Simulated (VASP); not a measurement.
# MgO2 (I4/mcm) in VASP: further runs

MgO2 is run at these levels: PBE; tasks: single point.

Everything below comes from runs of VASP 6.6.1. Logs are shortened: lines on timing, memory, paths and dates and some standing lists are left out, and cuts for length are marked.

### Step 1. The cell of the first run

The structure is tetragonal, space group I4/mcm (No. 140). The conventional cell has a = 4.472 Å, b = 4.472 Å, c = 5.180 Å, α = 90.00°, β = 90.00°, γ = 90.00°. Mg (site symmetry 422) has 8 O at 2.21 Å and 2 Mg at 2.59 Å within 2.9 Å. O (site symmetry m2m) has 1 O at 1.46 Å within 1.9 Å.

### Step 2. Single point, PBE

Input file INCAR:

```
SYSTEM = MgO2
ALGO = Normal
EDIFF = 1E-6
ENCUT = 520
GGA = PE
ISIF = 2
ISMEAR = 0
LASPH = .True.
LCHARG = .True.
LELF = .True.
LREAL = .False.
LVHAR = .True.
LWAVE = .False.
NBANDS = 23
NELM = 100
PREC = Accurate
SIGMA = 0.1
```

Input file KPOINTS:

```
k-points
0
Gamma
  6 6 6
  0 0 0
```

Input file POSCAR:

```
MgO2
1.0
   -2.2358364300      2.2358364300      2.5899110000
    2.2358364300     -2.2358364300      2.5899110000
    2.2358364300      2.2358364300     -2.5899110000
Mg O
2 4
Direct
    0.2500000000      0.2500000000      0.0000000000
    0.7500000000      0.7500000000      0.0000000000
    0.1151000000      0.6151000000      0.7302000000
    0.6151000000      0.8849000000      0.5000000000
    0.8849000000      0.3849000000      0.2698000000
    0.3849000000      0.1151000000      0.5000000000
```

Potentials or basis: VASP PAW PBE potentials, release 64 (Mg, O).

The run is started by

```console
cat potpaw_PBE.64/Mg/POTCAR potpaw_PBE.64/O/POTCAR > POTCAR
mpirun -np 1 vasp_std > vasp.out
```

OUTCAR:

```text
SYSTEM = MgO2
   EDIFF = 1E-6
   ENCUT = 520
   GGA = PE
   ISIF = 2
   ISMEAR = 0
   LASPH = .True.
   LREAL = .False.
   NELM = 100
   PREC = Accurate

 ion  position               nearest neighbor table
   1  0.250  0.250  0.000-   5 2.21   3 2.21   4 2.21   6 2.21   6 2.21   3 2.21   4 2.21   5 2.21
                             2 2.59   2 2.59   2 3.16   2 3.16   2 3.16   2 3.16
   2  0.750  0.750  0.000-   5 2.21   3 2.21   4 2.21   6 2.21   4 2.21   6 2.21   3 2.21   5 2.21
                             1 2.59   1 2.59   1 3.16   1 3.16   1 3.16   1 3.16
   3  0.115  0.615  0.730-   5 1.46   1 2.21   1 2.21   2 2.21   2 2.21
   4  0.615  0.885  0.500-   6 1.46   2 2.21   1 2.21   2 2.21   1 2.21
   5  0.885  0.385  0.270-   3 1.46   2 2.21   1 2.21   2 2.21   1 2.21
   6  0.385  0.115  0.500-   4 1.46   1 2.21   2 2.21   1 2.21   2 2.21

  LATTYP: Found a body centered tetragonal cell.
 ALAT       =     4.4716728600
 C/A-ratio  =     1.1583633602

  Lattice vectors:

 A1 = (  -2.2358364300,   2.2358364300,   2.5899110000)
 A2 = (   2.2358364300,  -2.2358364300,   2.5899110000)
 A3 = (   2.2358364300,   2.2358364300,  -2.5899110000)

Analysis of symmetry for initial positions (statically):
=====================================================================
 Subroutine PRICEL returns:
 Original cell was already a primitive cell.

 Routine SETGRP: Setting up the symmetry group for a
 body centered tetragonal supercell.

 Subroutine GETGRP returns: Found 16 space group operations
 (whereof  8 operations were pure point group operations)
 out of a pool of 16 trial point group operations.

The static configuration has the point symmetry C_4h.
 The point group associated with its full space group is D_4h.

Analysis of symmetry for dynamics (positions and initial velocities):
=====================================================================
 Subroutine PRICEL returns:
 Original cell was already a primitive cell.

 Routine SETGRP: Setting up the symmetry group for a
 body centered tetragonal supercell.

 Subroutine GETGRP returns: Found 16 space group operations
 (whereof  8 operations were pure point group operations)
 out of a pool of 16 trial point group operations.

The dynamic configuration has the point symmetry C_4h.
 The point group associated with its full space group is D_4h.

 Subroutine INISYM returns: Found 16 space group operations
 (whereof  8 operations are pure point group operations),
 and found     1 'primitive' translations

----------------------------------------------------------------------------------------

                                     Primitive cell

  volume of cell :      51.7875

  direct lattice vectors                    reciprocal lattice vectors
    -2.235836430  2.235836430  2.589911000     0.000000000  0.223629955  0.193056827
     2.235836430 -2.235836430  2.589911000     0.223629955  0.000000000  0.193056827
     2.235836430  2.235836430 -2.589911000     0.223629955  0.223629955  0.000000000

  length of vectors
     4.087244557  4.087244557  4.087244557     0.295434079  0.295434079  0.316260515

  position of ions in fractional coordinates (direct lattice)
     0.250000000  0.250000000  0.000000000
     0.750000000  0.750000000  0.000000000
     0.115100000  0.615100000  0.730200000
     0.615100000  0.884900000  0.500000000
     0.884900000  0.384900000  0.269800000
     0.384900000  0.115100000  0.500000000

  ion indices of the primitive-cell ions
   primitive index   ion index
                 1           1
                 2           2
                 3           3
                 4           4
                 5           5
                 6           6

----------------------------------------------------------------------------------------

 KPOINTS: k-points

Automatic generation of k-mesh.
 Grid dimensions read from file:
 generate k-points for:    6    6    6

 Generating k-lattice:

  Cartesian coordinates                     Fractional coordinates (reciprocal lattice)
     0.000000000  0.037271659  0.032176138     0.166666667  0.000000000  0.000000000
     0.037271659  0.000000000  0.032176138     0.000000000  0.166666667  0.000000000
     0.037271659  0.037271659  0.000000000     0.000000000  0.000000000  0.166666667

  Length of vectors
     0.049239013  0.049239013  0.052710086

  Shift w.r.t. Gamma in fractional coordinates (k-lattice)
     0.000000000  0.000000000  0.000000000

 Subroutine IBZKPT returns following result:
 ===========================================

 Found     30 irreducible k-points:

 Following reciprocal coordinates:
            Coordinates               Weight
  0.000000  0.000000  0.000000      1.000000
  0.166667  0.000000 -0.000000      8.000000
  0.333333  0.000000  0.000000      8.000000
  0.500000 -0.000000  0.000000      4.000000
  0.166667  0.166667 -0.000000      8.000000
  0.333333  0.166667  0.000000     16.000000
[... 16 lines left out ...]
 -0.333333 -0.333333  0.166667      8.000000
 -0.166667 -0.333333  0.166667      8.000000
 [... further k-points ...]
   k-points           NKPTS =     30   k-points in BZ     NKDIM =     30   number of bands    NBANDS=     23
   number of dos      NEDOS =    301   number of ions     NIONS =      6
   total plane-waves  NPLWV =  27000
   dimension x,y,z NGX =    30 NGY =   30 NGZ =   30
   dimension x,y,z NGXF=    60 NGYF=   60 NGZF=   60
   ions per type =               2   4
   NGX,Y,Z   is equivalent  to a cutoff of  12.20, 12.20, 12.20 a.u.
   NGXF,Y,Z  is equivalent  to a cutoff of  24.40, 24.40, 24.40 a.u.
 SYSTEM =  MgO2
   PREC   = accura    normal or accurate (medium, high low for compatibility)
   ISTART =      0    job   : 0-new  1-cont  2-samecut
   ICHARG =      2    charge: 1-file 2-atom 10-const
   ISPIN  =      1    spin polarized calculation?
   LNONCOLLINEAR =      F non collinear calculations
   LSORBIT =      F    spin-orbit coupling
   LASPH  =      T    aspherical Exc in radial PAW
   ENCUT  =  520.0 eV  38.22 Ry    6.18 a.u.   7.60  7.60  7.60*2*pi/ulx,y,z
   NELM   =    100;   NELMIN=  2; NELMDL= -5     # of ELM steps
   EDIFF  = 0.1E-05   stopping-criterion for ELM
   LREAL  =      F    real-space projection
   EDIFFG = 0.1E-04   stopping-criterion for IOM
   NSW    =      0    number of steps for IOM
   IBRION =     -1    ionic relax: 0-MD 1-quasi-New 2-CG
   NFREE  =      0    steps in history (QN), initial steepest desc. (CG)
   ISIF   =      2    stress and relaxation
   ISYM   =      2    0-nonsym 1-usesym 2-fastsym
   POTIM  = 0.5000    time-step for ionic-motion
   TEBEG  =    0.0;   TEEND  =   0.0 temperature during run
   PSTRESS=    0.0 pullay stress
   NELECT =      28.0000    total number of electrons
   NUPDOWN=      -1.0000    fix difference up-down
   EMIN   =  10.00;   EMAX   =-10.00  energy-range for DOS
   EFERMI =   0.00;   METHOD = LEGACY
   ISMEAR =     0;   SIGMA  =   0.10  broadening in eV -4-tet -1-fermi 0-gaus
   EFERMI_NEDOS =   21; number of points for ismear=-14 and -15
   IALGO  =     38    algorithm
   IMIX   =      4    mixing-type and parameters
     AMIX     =   0.40;   BMIX     =  1.00
     AMIX_MAG =   1.60;   BMIX_MAG =  1.00
  volume/ion in A,a.u.               =       8.63        58.25
  Fermi-wavevector in a.u.,A,eV,Ry     =   1.333683  2.520295 24.200816  1.778710
  Thomas-Fermi vector in A             =   2.462522
   LORBIT       =      0    0 simple, 1 ext, 2 COOP (PROOUT), +10 PAW based schemes
   GGA     = PE    functional components
   LHFCALC =     F    Hartree Fock is set to
   AEXX    =    0.0000 exact exchange contribution
   IVDW    =     0    specifies the selected vdW correction
   LEPSILON=     F    determine dielectric tensor
   LRPA    =     F    only Hartree local field effects (RPA)
 non-spin polarized calculation
 Gauss-broadening in eV      SIGMA  =   0.10
  energy-cutoff  :      520.00
  volume of cell :       51.79
 maximum number of plane-waves:      1422
   NGX = 15   NGY = 15   NGZ = 15

 number of electron      27.9999973 magnetization

 Free energy of the ion-electron system (eV)
  ---------------------------------------------------
  ext. energy  EPLUGINS =         0.00000000
  ---------------------------------------------------
  free energy    TOTEN  =       -31.56093039 eV

  energy without entropy =      -31.56093039  energy(sigma->0) =      -31.56093039

 E-fermi :   5.5847     XC(G=0): -11.3601

 val. band max:        5.0517255271   @ k =   0.5000   0.5000   0.5000
 cond. band min:       8.3053139283   @ k =  -0.3333   0.1667  -0.0000
 fundamental gap:      3.2535884011
 Fermi energy:         5.5846546852

 k-point     1 :       0.0000    0.0000    0.0000
  band No.  band energies     occupation
      1     -17.8707      2.00000
      2     -16.1807      2.00000
      3     -10.4186      2.00000
      4     -10.4186      2.00000
      5      -2.6402      2.00000
      6      -1.9762      2.00000
[... 15 lines left out ...]
     22      16.9098      0.00000
     23      17.4624      0.00000

 k-point     2 :       0.1667    0.0000   -0.0000
  band No.  band energies     occupation
      1     -17.7516      2.00000
      2     -16.2881      2.00000
      3     -10.4652      2.00000
      4     -10.4591      2.00000
      5      -2.8290      2.00000
      6      -2.2709      2.00000
[... 15 lines left out ...]
     22      16.9773      0.00000
     23      17.5546      0.00000

 k-point     3 :       0.3333    0.0000    0.0000
  band No.  band energies     occupation
      1     -17.4299      2.00000
      2     -16.5848      2.00000
      3     -10.5548      2.00000
      4     -10.5449      2.00000
      5      -3.0568      2.00000
      6      -2.7236      2.00000
[... 15 lines left out ...]
     22      17.2075      0.00000
     23      18.4679      0.00000
[... 495 lines left out ...]
 k-point    23 :      -0.3333   -0.3333    0.1667
  band No.  band energies     occupation
      1     -17.1747      2.00000
      2     -16.7463      2.00000
      3     -10.7744      2.00000
      4     -10.6084      2.00000
      5      -2.8207      2.00000
      6      -2.0114      2.00000
[... 15 lines left out ...]
     22      16.5342      0.00000
     23      18.4900      0.00000

 k-point    24 :      -0.1667   -0.3333    0.1667
  band No.  band energies     occupation
      1     -17.4289      2.00000
      2     -16.5449      2.00000
      3     -10.6090      2.00000
      4     -10.6046      2.00000
      5      -2.6837      2.00000
      6      -2.1415      2.00000
[... 15 lines left out ...]
     22      17.2288      0.00000
     23      18.4559      0.00000

 [... further k-points ...]
[... 5 lines left out ...]
  --------------------------------------------------------------------------------------
  -------------------------------------------------------------------------------------
  Total       -0.4894606     -0.4894606      5.9386119      0.0000000      0.0000000      0.0000000
  in kB      -15.1427032    -15.1427032    183.7260084      0.0000000      0.0000000      0.0000000
  external PRESSURE =      51.1468673 kB  Pullay stress =       0.0000000 kB

 VOLUME and BASIS-vectors are now :
 -----------------------------------------------------------------------------
  energy-cutoff  :      520.00
  volume of cell :       51.79
      direct lattice vectors                 reciprocal lattice vectors
    -2.235836430  2.235836430  2.589911000     0.000000000  0.223629955  0.193056827
     2.235836430 -2.235836430  2.589911000     0.223629955  0.000000000  0.193056827
     2.235836430  2.235836430 -2.589911000     0.223629955  0.223629955  0.000000000

 POSITION                                       TOTAL-FORCE (eV/Angst)
 -----------------------------------------------------------------------------------
      0.00000      0.00000      1.29496         0.000000      0.000000     -0.000000
      0.00000      0.00000      3.88487        -0.000000     -0.000000     -0.000000
      2.75053      0.51469     -0.00000         0.819962      0.819962      0.000000
      1.72115      0.51469      2.58991        -0.819962      0.819962     -0.000000
     -0.51469      1.72115      2.58991        -0.819962     -0.819962     -0.000000
      0.51469      1.72115      0.00000         0.819962     -0.819962     -0.000000
 -----------------------------------------------------------------------------------
    total drift:                                0.000000      0.000000     -0.000000

  FREE ENERGIE OF THE ION-ELECTRON SYSTEM (eV)
  ---------------------------------------------------
  free  energy   TOTEN  =       -31.5609303938 eV

  energy  without entropy=      -31.5609303938  energy(sigma->0) =      -31.56093039
```

It took 39 s on 1 thread of Intel Xeon Platinum 8259CL at 2.50GHz (Skylake/Cascade Lake), shared host; peak memory 0.18 GiB.

Results:

| Property | Result |
| --- | --- |
| Free energy | -31.5609 eV |
| Pressure | 5.1 GPa |
| Largest force | 1.160 eV/Å |
| Band gap on the k mesh | 3.25 eV, indirect (least direct gap 4.04 eV) |

Forces on the atoms (eV/Å):
```
Mg   0.000  0.000  0.000
Mg   0.000  0.000  0.000
O    0.820  0.820  0.000
O   -0.820  0.820  0.000
O   -0.820 -0.820  0.000
O    0.820 -0.820  0.000
```

Caveat: forces of over 1 eV/Å act on the atoms, so gaps and moduli don't describe the material at rest. Expect the measured gap to be larger: semilocal functionals such as PBE lack the derivative discontinuity.

### Step 3. Single point, PBE (volume scaled by 0.91, then relaxed in part)

Input file INCAR:

```
PREC = Accurate
ENCUT = 520
EDIFF = 1E-6
ISMEAR = 0
SIGMA = 0.02
LREAL = False
LASPH = True
NELM = 100
ALGO = Normal
ISIF = 2
LWAVE = False
LCHARG = False
GGA = PE
NBANDS = 23
```

Input file KPOINTS:

```
Automatic mesh
0
Gamma
  8 8 8
```

Input file POSCAR:

```
MgO2
1.0
   -2.1539550839      2.1539550839      2.6296198852
    2.1539550839     -2.1539550839      2.6296198852
    2.1539550839      2.1539550839     -2.6296198852
Mg O
2 4
Direct
    0.2500000000      0.2500000000      0.0000000000
    0.7500000000      0.7500000000      0.0000000000
    0.1212442337      0.6212442337      0.7424884673
    0.6212442337      0.8787557663      0.5000000000
    0.8787557663      0.3787557663      0.2575115327
    0.3787557663      0.1212442337      0.5000000000
```

Potentials or basis: VASP PAW PBE potentials, release 64 (Mg, O).

The run is started by

```console
cat potpaw_PBE.64/Mg/POTCAR potpaw_PBE.64/O/POTCAR > POTCAR
mpirun -np 1 vasp_std > vasp.out
```

Run time: 73 s. Hardware: 1 thread of Intel Xeon Platinum 8259CL at 2.50GHz (Skylake/Cascade Lake), shared host; peak memory 0.2 GiB.

The run converged. Its results:

| Quantity | Value |
| --- | --- |
| Free energy | -31.5799 eV |
| Pressure | 15.7 GPa |
| Largest force | 0.190 eV/Å |
| Band gap on the k mesh | 2.95 eV, indirect (least direct gap 3.83 eV) |

Forces on the atoms (eV/Å):
```
Mg   0.000  0.000  0.000
Mg   0.000  0.000  0.000
O    0.134  0.134  0.000
O   -0.134  0.134  0.000
O   -0.134 -0.134  0.000
O    0.134 -0.134  0.000
```

Stress tensor (GPa, compression positive):
```
15.98  0.00  0.00
 0.00 15.98  0.00
 0.00  0.00 15.03
```

Levels at points of the mesh, in eV from the valence-band top:
| k point | band 10 | band 11 | band 12 | band 13 | band 14 | band 15 | band 16 | band 17 | band 18 | band 19 |
| --- | --- | --- | --- | --- | --- | --- | --- | --- | --- | --- |
| (0.00, 0.00, 0.00) | -4.40 | -4.25 | -2.91 | -2.91 | -0.31 | 4.28 | 4.28 | 5.44 | 10.36 | 10.45 |
| (0.50, 0.00, 0.00) | -4.38 | -2.18 | -2.18 | -1.87 | -1.87 | 3.18 | 3.18 | 8.53 | 8.53 | 11.23 |
| (0.50, 0.50, 0.00) | -3.88 | -3.45 | -2.12 | -1.83 | -1.29 | 3.79 | 4.16 | 8.20 | 8.36 | 9.51 |
| (0.50, 0.50, 0.50) | -5.54 | -3.60 | -1.32 | -1.32 | 0.00 | 4.03 | 4.03 | 9.88 | 10.15 | 10.81 |

 A k mesh can miss the band edges.

[end of part 1 of 2]
